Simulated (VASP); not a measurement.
Write the native input for VASP 6.6.1 that does the following.

```yaml
Task: relaxation of cell and atoms
Functional: PBEsol
Potentials_or_basis: VASP PAW PBE potentials, release 64 (Be, Cd, O)
Cutoff: 800 eV
k_mesh: 4 × 4 × 6
Occupations: fermi-dirac, width 0.05 eV
Spin: no spin polarisation
Dipole_correction: no
Second_try: timeout
Further_INCAR_settings: ALGO = Normal; EDIFF = 1e-07; IBRION = 2; EDIFFG = -0.01; NSW = 100; ISIF = 3
```

The structure of BeCd2O3 lies in POSCAR:

```
BeCd2O3
1.0
    2.8444847176     -3.8411470169     -0.0358518770
    2.8364151205      3.8351525664     -0.0268076019
   -0.0396424665      0.0042505505      3.6257471817
Be Cd O
1 2 3
Direct
   -0.0091743651      0.0069075586     -0.0001717117
    0.4857967797     -0.0044052530      0.5047672468
    0.0042692991      0.5060491476      0.5081338367
    0.8247710110      0.1902883036      0.0174761715
    0.1914368905      0.8250096067     -0.0057444578
    0.4990441066      0.4944165177      0.4987089890
```

The input as run:

INCAR

```
SYSTEM = BeCd2O3
ALGO = Normal ; EDIFF = 1E-7
EDIFFG = -0.01 ; ENCUT = 800
GGA = PS ; GGA_COMPAT = .FALSE.
IBRION = 2 ; ISIF = 3
ISMEAR = -1 ; KPAR = 8
LASPH = .TRUE. ; LCHARG = .FALSE.
LREAL = .FALSE. ; LWAVE = .FALSE.
NELM = 120 ; NELMIN = 4
NSW = 100 ; PREC = Accurate
SIGMA = 0.05
```

KPOINTS

```
k-points
0
G
  4 4 6
  0 0 0
```

Potentials or basis: VASP PAW PBE potentials, release 64 (Be, Cd, O).

Run with:

```bash
$ cat potpaw_PBE.64/Be/POTCAR potpaw_PBE.64/Cd/POTCAR potpaw_PBE.64/O/POTCAR > POTCAR
$ mpirun -np 8 vasp_std > vasp.out
```

It gave:

```json
{"Relaxed volume": "11.44 Å³/atom", "Relaxed cell": "a = 5.141 Å, b = 5.141 Å, c = 2.994 Å, α = 89.99°, β = 90.03°, γ = 119.83°", "Space group after relaxing (to 0.1 Å)": "Amm2 (No. 38)", "Energy gained by relaxing": "462.3 meV/atom", "Ionic steps": "86", "Pressure after relaxing": "0.0 GPa", "Largest force after relaxing": "0.007 eV/Å", "Band gap on the k mesh": "0.41 eV"}
```

Caveat: semilocal functionals underestimate gaps, and a narrow one can read as zero; a cell axis changed by over 15 % at a fixed basis, so the end point is rough; the PAW data sets were made with another functional, which shifts forces and pressure a little.

It took 27 min on 8 MPI ranks on AMD EPYC 7R13 Processor (Zen 3), with other jobs on the host, peak memory 0.46 GiB a rank.
